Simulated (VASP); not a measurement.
Wanted: the native input for a VASP 6.6.1 run.

```yaml
Task: single point
Functional: PBEsol
Potentials_or_basis: VASP PAW PBE potentials, release 64 (Ac, Ag, Ge_d)
Cutoff: 520 eV
k_mesh: 8 × 8 × 8
Occupations: gaussian, width 0.05 eV
Spin: no spin polarisation
Dipole_correction: no
Further_INCAR_settings: ALGO = Normal; EDIFF = 1e-06; NBANDS = 38
```

The structure of AcAg2Ge2 lies in POSCAR:

```
AcAg2Ge2
1.0
   -2.2152582000      2.2152582000      5.3900613395
    2.2152582000     -2.2152582000      5.3900613395
    2.2152582000      2.2152582000     -5.3900613395
Ac Ag Ge
1 2 2
Direct
    0.0000000000      0.0000000000      0.0000000000
    0.7500000000      0.2500000000      0.5000000000
    0.2500000000      0.7500000000      0.5000000000
    0.3839525272      0.3839525272      0.0000000000
    0.6160474728      0.6160474728      0.0000000000
```

These files were run (other wordings do the same):

INCAR

```
PREC = Accurate ; ENCUT = 520
EDIFF = 1E-6 ; ISMEAR = 0
SIGMA = 0.05 ; LREAL = F
LASPH = T ; NELM = 100
ALGO = Normal ; ISIF = 2
LWAVE = F ; LCHARG = F
GGA = PS ; NBANDS = 38
```

KPOINTS

```
regular mesh
0
Gamma
  8 8 8
```

Potentials or basis: VASP PAW PBE potentials, release 64 (Ac, Ag, Ge_d).

Launch:

```console
$ cat potpaw_PBE.64/Ac/POTCAR potpaw_PBE.64/Ag/POTCAR potpaw_PBE.64/Ge_d/POTCAR > POTCAR
$ mpirun -np 1 vasp_std > vasp.out
```

It gave:

* Pressure: 0.3 GPa
* Largest force: 0.004 eV/Å
* Band gap on the k mesh: zero (an odd number of electrons rules out a gap without spin polarisation)

Caveat: the PAW data sets were made with another functional, which shifts forces and pressure a little; spin-orbit coupling is left out, which moves the levels of the heavy elements.

It took 3.5 min on 1 thread of Intel(R) Xeon(R) 6975P-C (Granite Rapids), on a shared host, peak memory 0.5 GiB.
